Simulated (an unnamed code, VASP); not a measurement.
**One calculation of Ge, two programs**

File POSCAR:

```
Ge
1.0
    0.0000000000      2.7711609388      2.7711609388
    2.7711609388      0.0000000000      2.7711609388
    2.7711609388      2.7711609388      0.0000000000
Ge
2
Direct
    0.7500000000      0.7500000000      0.7500000000
    0.5000000000      0.5000000000      0.5000000000
```

The input INCAR.step1:

```
SYSTEM = Ge
PREC     = Accurate       ! precision mode
ENCUT    = 520            ! plane-wave cutoff, eV
EDIFF    = 1E-5           ! SCF threshold, eV
ISMEAR   = -1             ! smearing method
SIGMA    = 0.05           ! smearing width, eV
LREAL    = .False.        ! projectors in reciprocal space
LASPH    = .True.         ! aspherical terms in the spheres
NELM     = 60             ! most SCF steps
ALGO     = Normal         ! electronic algorithm
ISIF     = 2              ! what is computed and relaxed
LWAVE    = .True.         ! write WAVECAR
NBANDS   = 21             ! bands
GGA      = PE             ! functional
```

File INCAR.step2:

```
SYSTEM = Ge
PREC     = Accurate       ! precision mode
ENCUT    = 520            ! plane-wave cutoff, eV
EDIFF    = 1E-6           ! SCF threshold, eV
ISMEAR   = -1             ! smearing method
SIGMA    = 0.05           ! smearing width, eV
LREAL    = .False.        ! projectors in reciprocal space
LASPH    = .True.         ! aspherical terms in the spheres
NELM     = 60             ! most SCF steps
ALGO     = Normal         ! electronic algorithm
ISIF     = 2              ! what is computed and relaxed
LWAVE    = .False.        ! write WAVECAR
LCHARG   = .True.         ! write CHGCAR
METAGGA  = R2SCAN         ! meta-GGA
LHFCALC  = .True.         ! exact exchange
AEXX     = 0.25           ! exact-exchange fraction
LMIXTAU  = .True.       
PRECFOCK = Normal       
LELF     = .True.         ! ELF
LVHAR    = .True.       
NBANDS   = 21             ! bands
ISTART   = 1
```

File KPOINTS:

```
regular mesh
0
Gamma
  4 4 4
  0 0 0
```

Contents of input.yaml:

```yaml
crystal:
  lattice:
    - [0.0, 2.7711609388, 2.7711609388]
    - [2.7711609388, 0.0, 2.7711609388]
    - [2.7711609388, 2.7711609388, 0.0]
  atoms:
    - { symbol: Ge, position: [0.75, 0.75, 0.75] }
    - { symbol: Ge, position: [0.5, 0.5, 0.5] }
hamiltonian:
  xc: r2scan0
  pseudopotentials: { kind: paw }
kpoints:
  mp_grid: { grid: [4, 4, 4] }
scf:
  occupations: { method: fermi_dirac, width: 0.05 }
output:
  forces: true
  stress: true
  eigenvalues: true
  write_density: true
  write_potential: true
  elf: true
  volumetric_format: npy
```

Alike in both runs: task single point; functional r2SCAN0; k mesh 4 × 4 × 4; occupations fermi-dirac, width 0.05 eV; no spin polarisation.

```csv
,VASP,unnamed code
version,VASP 6.6.1,unnamed code
potentials or method,"VASP PAW PBE potentials, release 64 (Ge_d)",unnamed-code PAW
plane-wave cutoff (eV),520,500
valence electrons in the cell,28,28
```

```tsv
	VASP	unnamed code	unnamed code less VASP
gap on the k mesh at the Fermi level (eV)	1.95	1.90	-0.048
least direct gap on the mesh (eV)	2.50	2.47	-0.037
pressure (GPa)	4.9	4.9	+0.01
```

VASP's potentials were made for PBE, not for r2SCAN0.

The k mesh is coarse, so the values compare programs but aren't converged.

Run times:

|  | VASP | unnamed code |
| --- | --- | --- |
| wall time | not given | 7 s |
| run on | 1 core | 2 threads |
| processor | Intel Xeon Platinum 8559C (Emerald Rapids) | Intel Xeon Platinum 8581C (Emerald Rapids) |
| launch command | `mpirun -np 1 vasp_std > vasp.out` | `dft run input.yaml --threads 2 --pin off --max-ram 5632MiB --backend cpu --events-out ev --progress --plain --runs-dir out` |

Each run was timed once on a shared host, so it is rough. A time includes anything else that the run computed. The unnamed code was a development build.
